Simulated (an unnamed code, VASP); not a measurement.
# Two plane-wave programs on Tl

File INCAR:

```
ALGO = Fast
EDIFF = 1E-7
ENCUT = 520
GGA = PS
ISIF = 2
ISMEAR = 0
LASPH = True
LCHARG = False
LREAL = False
LWAVE = False
NBANDS = 12
NELM = 100
PREC = Accurate
SIGMA = 0.15
```

KPOINTS

```
k-points
0
Gamma
  18 18 18
```

POSCAR

```
Tl
1.0
   -1.9118850000      1.9118850000      1.8827700000
    1.9118850000     -1.9118850000      1.8827700000
    1.9118850000      1.9118850000     -1.8827700000
Tl
1
Direct
    0.0000000000      0.0000000000      0.0000000000
```

Input for the unnamed code:

```yaml
crystal:
  lattice:
    - [-1.911885, 1.911885, 1.88277]
    - [1.911885, -1.911885, 1.88277]
    - [1.911885, 1.911885, -1.88277]
  atoms:
    - { symbol: Tl, position: [0.0, 0.0, 0.0] }
basis:
  ecutwfc: 420
kpoints:
  mp_grid: { grid: [18, 18, 18] }
hamiltonian:
  xc: pbesol
scf:
  occupations: { method: gaussian, width: 0.15 }
output:
  forces: true
  stress: true
  eigenvalues: true
```

Change from the starting cell: strain -0.015 along x and y, -0.030 along z, atoms carried along.

Alike in both runs: task single point; functional PBEsol; k mesh 18 × 18 × 18; occupations gaussian, width 0.15 eV; no spin polarisation.

|  | VASP | unnamed code |
| --- | --- | --- |
| version | VASP 6.6.1 | unnamed code |
| potentials or method | VASP PAW PBE potentials, release 64 (Tl_d) | scalar-relativistic, plane waves, PAW |
| plane-wave cutoff (eV) | 520 | 420 |
| valence electrons in the cell | 13 | 13 |

```tsv
	VASP	unnamed code	unnamed code less VASP
gap on the k mesh at the Fermi level (eV)	none	none	-
pressure (GPa)	1.4	1.5	+0.06
traceless stress, the component that is largest in VASP (GPa)	0.08	0.08	0.000
```

VASP's potentials were made for PBE, not for PBEsol. A gap of «none» marks a metal or a gap that the smearing closes. The functional is the same, so the differences come from potentials, cutoffs and numerics.

Spin-orbit coupling is off throughout.

Time and hardware:

|  | unnamed code | VASP |
| --- | --- | --- |
| wall time | 7.9 s | not given |
| run on | 1 thread | 1 core |
| processor | Arm Neoverse V1 | Intel Xeon 6975P-C (Granite Rapids) |
| launch command | `dft run input.yaml --threads 1 --pin off --max-ram 2560MiB --backend cpu --events-out ev --progress --plain --runs-dir out` | `mpirun -np 1 vasp_std > vasp.out` |

Each time is that of a single run on a shared host, so it is rough. A time includes anything else that the run computed. The unnamed code was a development build.
